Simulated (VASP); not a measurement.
HgTe: single point with PBE

HgTe:

```
Hg Te
1.0
     4.72575    0.00000    0.00000
    -2.36288    4.09262    0.00000
     0.00000    0.00000   10.41561
Hg Te
3 3
Direct
  0.31868 0.31868 0.00000
  0.00000 0.68132 0.66667
  0.68132 0.00000 0.33333
  0.48660 0.48660 0.50000
  0.00000 0.51340 0.16667
  0.51340 0.00000 0.83333
```

- Program: VASP 6.6.1
- Task: single point
- Functional: PBE
- Potentials or basis: VASP PAW PBE potentials, release 64 (Hg, Te)
- Cutoff: 520 eV
- k mesh: 6 × 6 × 4
- Occupations: gaussian, width 0.02 eV
- Spin: no spin polarisation

```json
{"Pressure": "0.1 GPa", "Largest force": "0.028 eV/Å", "Band gap on the k mesh": "0.58 eV, indirect (least direct gap 0.72 eV)"}
```

Forces on the atoms (eV/Å):
```
Hg   0.001  0.002  0.000
Hg   0.001 -0.002  0.000
Hg  -0.003  0.000  0.000
Te  -0.014 -0.024  0.000
Te  -0.014  0.024  0.000
Te   0.028  0.000  0.000
```

Levels at points of the mesh, in eV from the valence-band top:
```csv
k point,band 23,band 24,band 25,band 26,band 27,band 28,band 29,band 30,band 31,band 32
"(0.00, 0.00, 0.00)",-1.20,-1.20,-0.19,-0.19,-0.14,0.58,2.11,2.11,3.07,3.07
"(0.50, 0.00, 0.00)",-2.20,-1.93,-1.25,-1.01,-0.83,0.86,1.58,1.80,2.63,4.38
"(0.00, 0.00, 0.50)",-1.26,-1.25,-0.29,-0.29,0.00,1.40,1.40,2.17,2.51,4.09
"(0.50, 0.00, 0.50)",-2.19,-1.94,-1.84,-1.01,-0.71,1.02,1.61,2.46,2.59,3.77
```

Run time: 3.8 min on 1 thread of AMD EPYC 7R43 64-Core Processor (Zen 3), with other jobs on the host, peak memory 0.35 GiB.

Caveat: spin-orbit coupling is left out, which moves the levels of the heavy elements. A hybrid or GW would open this gap; PBE tends to underestimate it.
